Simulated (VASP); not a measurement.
## VCoCl2O6: single point with r2SCAN

VCoCl2O6:

```
Cl Co O V
1.0
     0.00000    3.80627    3.80627
     3.80627    0.00000    3.80627
     3.80627    3.80627    0.00000
Cl Co O V
2 1 6 1
Direct
  0.25000 0.25000 0.25000
  0.75000 0.75000 0.75000
  0.00000 0.00000 0.00000
  0.73800 0.26200 0.26200
  0.26200 0.73800 0.26200
  0.26200 0.73800 0.73800
  0.73800 0.26200 0.73800
  0.26200 0.26200 0.73800
  0.73800 0.73800 0.26200
  0.50000 0.50000 0.50000
```

| Item | Value |
| --- | --- |
| Program | VASP 6.6.1 |
| Task | single point |
| Functional | r2SCAN |
| Potentials or basis | VASP PAW PBE potentials, release 64 (Cl, Co, O, V_sv) |
| Cutoff | 520 eV |
| k mesh | 8 × 8 × 8 |
| Occupations | gaussian, width 0.1121 eV |
| Spin | no spin polarisation |
| Dipole correction | no |
| Further INCAR settings | ALGO = Normal; EDIFF = 1e-07; NBANDS = 47 |

```json
{
  "Pressure": "-4.5 GPa",
  "Largest force": "2.911 eV/Å",
  "Band gap on the k mesh": "zero (bands 36 and 37 overlap by 0.24 eV)"
}
```

Forces in eV/Å, atoms in the order of the input:
```
Cl   0.000  0.000  0.000
Cl   0.000  0.000  0.000
Co   0.000  0.000  0.000
O   -2.911  0.000  0.000
O    0.000 -2.911  0.000
O    2.911  0.000  0.000
O    0.000  2.911  0.000
O    0.000  0.000 -2.911
O    0.000  0.000  2.911
V    0.000  0.000  0.000
```

Levels at points of the mesh, in eV from the Fermi level:
```csv
k point,band 34,band 35,band 36,band 37,band 38,band 39
"(0.00, 0.00, 0.00)",-0.23,-0.23,-0.23,0.18,0.18,0.61
"(0.50, 0.00, 0.00)",-0.65,-0.63,-0.01,-0.01,0.53,0.53
"(0.50, 0.50, 0.00)",-1.17,-0.26,0.17,0.17,0.19,0.36
```

It took 12 min on 1 thread of Intel(R) Xeon(R) Platinum 8259CL CPU @ 2.50GHz (Skylake/Cascade Lake), on a shared host, peak memory 0.35 GiB.

Caveat: the cell stands under tension; the PAW data sets were made with another functional, which shifts forces and pressure a little; the run has no spin polarisation; semilocal functionals often make such compounds metallic where correlation or magnetic order opens a gap, which also shifts bond lengths. With open d or f shells a metallic result of r2SCAN can be an artefact of self-interaction; +U or a hybrid may open a gap.
